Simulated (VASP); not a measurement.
# Rb (Fm-3m) in VASP: notebook, part 4 of 4

VASP 6.6.1. The steps go on from the part before.

### Step 5. Electric field gradients, PBE (94.18 Å³/atom)

This run uses another cell than the first one, of 94.18 Å³/atom.

File INCAR:

```
SYSTEM = Rb
  ALGO = Normal
  EDIFF = 1E-8
  ENCUT = 520
  GGA = PE
  ISIF = 2
  ISMEAR = -1
  LASPH = .True.
  LCHARG = .False.
  LEFG = .True.
  LREAL = .False.
  LWAVE = .False.
  NBANDS = 10
  NELM = 60
  PREC = Accurate
  SIGMA = 0.03
```

File KPOINTS:

```
k-points
0
Gamma
  11 11 11
  0 0 0
```

File POSCAR:

```
Rb
1.0
    0.0000000000      3.6111818858      3.6111818858
    3.6111818858      0.0000000000      3.6111818858
    3.6111818858      3.6111818858      0.0000000000
Rb
1
Direct
    0.0000000000      0.0000000000      0.0000000000
```

Potentials or basis: VASP PAW PBE potentials, release 64 (Rb_sv).

Command:

```sh
cat potpaw_PBE.64/Rb_sv/POTCAR > POTCAR
mpirun -np 1 vasp_std > vasp.out
```

OUTCAR:

```text
SYSTEM = Rb
   EDIFF = 1E-8
   ENCUT = 520
   GGA = PE
   ISIF = 2
   ISMEAR = -1
   LASPH = .True.
   LREAL = .False.
   NELM = 60
   PREC = Accurate

 ion  position               nearest neighbor table
   1  0.000  0.000  0.000-

  LATTYP: Found a face centered cubic cell.
 ALAT       =     7.2223637716

  Lattice vectors:

 A1 = (   0.0000000000,   3.6111818858,   3.6111818858)
 A2 = (   3.6111818858,   0.0000000000,   3.6111818858)
 A3 = (   3.6111818858,   3.6111818858,   0.0000000000)

Analysis of symmetry for initial positions (statically):
=====================================================================
 Subroutine PRICEL returns:
 Original cell was already a primitive cell.

 Routine SETGRP: Setting up the symmetry group for a
 face centered cubic supercell.

 Subroutine GETGRP returns: Found 48 space group operations
 (whereof 48 operations were pure point group operations)
 out of a pool of 48 trial point group operations.

The static configuration has the point symmetry O_h .

Analysis of symmetry for dynamics (positions and initial velocities):
=====================================================================
 Subroutine PRICEL returns:
 Original cell was already a primitive cell.

 Routine SETGRP: Setting up the symmetry group for a
 face centered cubic supercell.

 Subroutine GETGRP returns: Found 48 space group operations
 (whereof 48 operations were pure point group operations)
 out of a pool of 48 trial point group operations.

The dynamic configuration has the point symmetry O_h .
[... 156 lines left out ...]
      3     -13.0265      2.00000
      4     -13.0265      2.00000
      5      -1.9912      2.00000
      6       3.4990      0.00000
      7       3.4990      0.00000
      8       3.4990      0.00000
      9       4.8001      0.00000
     10       4.8001      0.00000
[... 287 lines left out ...]
 k-point    24 :      -0.1818    0.1818    0.0000
  band No.  band energies     occupation
      1     -28.9779      2.00000
      2     -13.0724      2.00000
      3     -13.0459      2.00000
      4     -13.0324      2.00000
      5      -1.0834      2.00000
      6       2.2039      0.00000
      7       2.8219      0.00000
      8       3.8660      0.00000
      9       4.0717      0.00000
     10       5.1697      0.00000

 [... further k-points ...]

------------------------ aborting loop because EDIFF is reached ----------------------------------------

  FORCE on cell =-STRESS in cart. coord.  units (eV):
  Direction    XX          YY          ZZ          XY          YZ          ZX
  --------------------------------------------------------------------------------------
  -------------------------------------------------------------------------------------
  Total       -0.0488583     -0.0488583     -0.0488583     -0.0000000      0.0000000     -0.0000000
  in kB       -0.8311339     -0.8311339     -0.8311339     -0.0000000      0.0000000     -0.0000000
  external PRESSURE =      -0.8311339 kB  Pullay stress =       0.0000000 kB

 VOLUME and BASIS-vectors are now :
 -----------------------------------------------------------------------------
  energy-cutoff  :      520.00
  volume of cell :       94.18
      direct lattice vectors                 reciprocal lattice vectors
     0.000000000  3.611181886  3.611181886    -0.138458825  0.138458825  0.138458825
     3.611181886  0.000000000  3.611181886     0.138458825 -0.138458825  0.138458825
     3.611181886  3.611181886  0.000000000     0.138458825  0.138458825 -0.138458825

 POSITION                                       TOTAL-FORCE (eV/Angst)
 -----------------------------------------------------------------------------------
      0.00000      0.00000      0.00000         0.000000      0.000000      0.000000
 -----------------------------------------------------------------------------------
    total drift:                               -0.000000     -0.000000     -0.000000

  FREE ENERGIE OF THE ION-ELECTRON SYSTEM (eV)
  ---------------------------------------------------
  free  energy   TOTEN  =        -0.9366942574 eV

  energy  without entropy=       -0.9336391900  energy(sigma->0) =       -0.93516672

 Electric field gradients (V/A^2)
---------------------------------------------------------------------
 ion       V_xx      V_yy      V_zz      V_xy      V_xz      V_yz
---------------------------------------------------------------------
   1       0.000    -0.000     0.000     0.000     0.000     0.000
---------------------------------------------------------------------

 Electric field gradients after diagonalization (V/A^2)
 (convention: |V_zz| > |V_xx| > |V_yy|)
----------------------------------------------------------------------
 ion       V_xx      V_yy      V_zz     asymmetry (V_yy - V_xx)/ V_zz
----------------------------------------------------------------------
   1      -0.000    -0.000     0.000       0.000
----------------------------------------------------------------------

           NMR quadrupolar parameters

 Cq : quadrupolar parameter    Cq=e*Q*V_zz/h
 eta: asymmetry parameters     (V_yy - V_xx)/ V_zz
 Q  : nuclear electric quadrupole moment in mb (millibarn)
----------------------------------------------------------------------
 ion       Cq(MHz)       eta       Q (mb)
----------------------------------------------------------------------
   1       0.000       0.000       1.000
----------------------------------------------------------------------
```

OSZICAR:

```text
N       E                     dE             d eps       ncg     rms          rms(c)
DAV:   1     0.435571261317E+02    0.43557E+02   -0.32975E+03  1120   0.654E+02
DAV:   2     0.190308926682E+01   -0.41654E+02   -0.40397E+02  1254   0.124E+02
DAV:   3    -0.805013157419E+00   -0.27081E+01   -0.27007E+01  1458   0.325E+01
DAV:   4    -0.932101707869E+00   -0.12709E+00   -0.12692E+00  1578   0.610E+00
DAV:   5    -0.935085058732E+00   -0.29834E-02   -0.29792E-02  1530   0.796E-01    0.116E+00
DAV:   6    -0.935695470665E+00   -0.61041E-03   -0.18253E-03  1530   0.250E-01    0.697E-01
DAV:   7    -0.936575958681E+00   -0.88049E-03   -0.28755E-03  1318   0.312E-01    0.439E-02
DAV:   8    -0.936683561902E+00   -0.10760E-03   -0.11093E-04  1318   0.851E-02    0.186E-02
DAV:   9    -0.936694422296E+00   -0.10860E-04   -0.10519E-05  1416   0.252E-02    0.530E-03
DAV:  10    -0.936694141584E+00    0.28071E-06   -0.37239E-06  1618   0.104E-02    0.134E-03
DAV:  11    -0.936694220582E+00   -0.78998E-07   -0.20385E-07  1514   0.285E-03    0.858E-04
DAV:  12    -0.936694257330E+00   -0.36748E-07   -0.41390E-08  1306   0.818E-04    0.344E-04
DAV:  13    -0.936694257397E+00   -0.66507E-10   -0.13445E-09   796   0.217E-04
   1 F= -.93669426E+00 E0= -.93516672E+00  d E =-.305507E-02
```

stdout:

```text
POSCAR found type information on POSCAR Rb
 POSCAR found :  1 types and       1 ions
 scaLAPACK will be used
 LDA part: xc-table for (Slater+PW92), standard interpolation
 POSCAR, INCAR and KPOINTS ok, starting setup
 FFT: planning ... GRIDC
 FFT: planning ... GRID_SOFT
 FFT: planning ... GRID
 WAVECAR not read
 entering main loop
ion   1
```

Wall time 33 s (1 thread of Intel Xeon Platinum 8488C (Sapphire Rapids), shared host); peak memory 0.24 GiB.

Results:

| Item | Value |
| --- | --- |
| Free energy | -0.9367 eV |
| Pressure | -0.1 GPa |
| Band gap on the k mesh | zero (an odd number of electrons rules out a gap without spin polarisation) |
| Largest electric field gradient by atom | under 0.05 V/Å² on every atom |

### Step 6. Electric field gradients, PBE (96.93 Å³/atom)

This run uses another cell than the first one, of 96.93 Å³/atom.

File INCAR:

```
SYSTEM = Rb
PREC = Accurate ; ENCUT = 520
EDIFF = 1E-8 ; ISMEAR = -1
SIGMA = 0.03 ; LREAL = .False.
LASPH = .True. ; NELM = 80
ALGO = Normal ; ISIF = 2
LWAVE = .False. ; LCHARG = .False.
GGA = PE ; LEFG = .True.
NBANDS = 10
```

File KPOINTS:

```
regular mesh
0
Gamma
  11 11 11
  0 0 0
```

File POSCAR:

```
Rb
1.0
    0.0000000000      3.6459069187      3.6459069187
    3.6459069187      0.0000000000      3.6459069187
    3.6459069187      3.6459069187      0.0000000000
Rb
1
Direct
    0.0000000000      0.0000000000      0.0000000000
```

Potentials or basis: VASP PAW PBE potentials, release 64 (Rb_sv).

Command:

```sh
cat potpaw_PBE.64/Rb_sv/POTCAR > POTCAR
mpirun -np 1 vasp_std > vasp.out
```

OUTCAR:

```text
SYSTEM = Rb
   PREC = Accurate
   ENCUT = 520
   EDIFF = 1E-8
   ISMEAR = -1
   LREAL = .False.
   LASPH = .True.
   NELM = 80
   ISIF = 2
   GGA = PE

 ion  position               nearest neighbor table
   1  0.000  0.000  0.000-

  LATTYP: Found a face centered cubic cell.
 ALAT       =     7.2918138374

  Lattice vectors:

 A1 = (   0.0000000000,   3.6459069187,   3.6459069187)
 A2 = (   3.6459069187,   0.0000000000,   3.6459069187)
 A3 = (   3.6459069187,   3.6459069187,   0.0000000000)

Analysis of symmetry for initial positions (statically):
=====================================================================
 Subroutine PRICEL returns:
 Original cell was already a primitive cell.

 Routine SETGRP: Setting up the symmetry group for a
 face centered cubic supercell.

[... 492 lines left out ...]
  external PRESSURE =      -1.4960843 kB  Pullay stress =       0.0000000 kB

 VOLUME and BASIS-vectors are now :
 -----------------------------------------------------------------------------
  energy-cutoff  :      520.00
  volume of cell :       96.93
      direct lattice vectors                 reciprocal lattice vectors
     0.000000000  3.645906919  3.645906919    -0.137140089  0.137140089  0.137140089
     3.645906919  0.000000000  3.645906919     0.137140089 -0.137140089  0.137140089
     3.645906919  3.645906919  0.000000000     0.137140089  0.137140089 -0.137140089

 POSITION                                       TOTAL-FORCE (eV/Angst)
 -----------------------------------------------------------------------------------
      0.00000      0.00000      0.00000         0.000000      0.000000      0.000000
 -----------------------------------------------------------------------------------
    total drift:                               -0.000000     -0.000000     -0.000000

  FREE ENERGIE OF THE ION-ELECTRON SYSTEM (eV)
  ---------------------------------------------------
  free  energy   TOTEN  =        -0.9347182848 eV

  energy  without entropy=       -0.9316137488  energy(sigma->0) =       -0.93316602

 Electric field gradients (V/A^2)
---------------------------------------------------------------------
 ion       V_xx      V_yy      V_zz      V_xy      V_xz      V_yz
---------------------------------------------------------------------
   1      -0.000     0.000    -0.000     0.000     0.000     0.000
---------------------------------------------------------------------

 Electric field gradients after diagonalization (V/A^2)
 (convention: |V_zz| > |V_xx| > |V_yy|)
----------------------------------------------------------------------
 ion       V_xx      V_yy      V_zz     asymmetry (V_yy - V_xx)/ V_zz
----------------------------------------------------------------------
   1      -0.000    -0.000     0.000       0.000
----------------------------------------------------------------------

           NMR quadrupolar parameters

 Cq : quadrupolar parameter    Cq=e*Q*V_zz/h
 eta: asymmetry parameters     (V_yy - V_xx)/ V_zz
 Q  : nuclear electric quadrupole moment in mb (millibarn)
----------------------------------------------------------------------
 ion       Cq(MHz)       eta       Q (mb)
----------------------------------------------------------------------
   1       0.000       0.000       1.000
----------------------------------------------------------------------
```

stdout:

```text
POSCAR found type information on POSCAR Rb
 POSCAR found :  1 types and       1 ions
 scaLAPACK will be used
 LDA part: xc-table for (Slater+PW92), standard interpolation
 POSCAR, INCAR and KPOINTS ok, starting setup
 FFT: planning ... GRIDC
 FFT: planning ... GRID_SOFT
 FFT: planning ... GRID
 WAVECAR not read
 entering main loop
ion   1
```

It took 43 s on 1 thread of Intel Xeon Platinum 8488C (Sapphire Rapids), shared host; peak memory 0.25 GiB.

Results:

| Property | Result |
| --- | --- |
| Free energy | -0.9347 eV |
| Pressure | -0.1 GPa |
| Band gap on the k mesh | zero (an odd number of electrons rules out a gap without spin polarisation) |
| Largest electric field gradient by atom | under 0.05 V/Å² on every atom |

### Step 7. The runs side by side

| cell | gap on the mesh (eV) | pressure (GPa) |
| --- | --- | --- |
| a = 4.955 Å, angles 60.0°, 1 atom | none | 0.2 |
| a = 5.006 Å, angles 60.0°, 1 atom | none | 0.1 |
| a = 5.057 Å, angles 60.0°, 1 atom | none | 0.0 |
| a = 5.107 Å, angles 60.0°, 1 atom | none | -0.1 |
| a = 5.156 Å, angles 60.0°, 1 atom | none | -0.1 |

Alike in all rows: task electric field gradients; level PBE; potentials or basis VASP PAW PBE potentials, release 64 (Rb_sv); no spin polarisation; k mesh 11 × 11 × 11; cutoff (eV) 520; smearing fermi-dirac 0.03 eV.

Absolute energies hang on the potentials; compare differences alone.
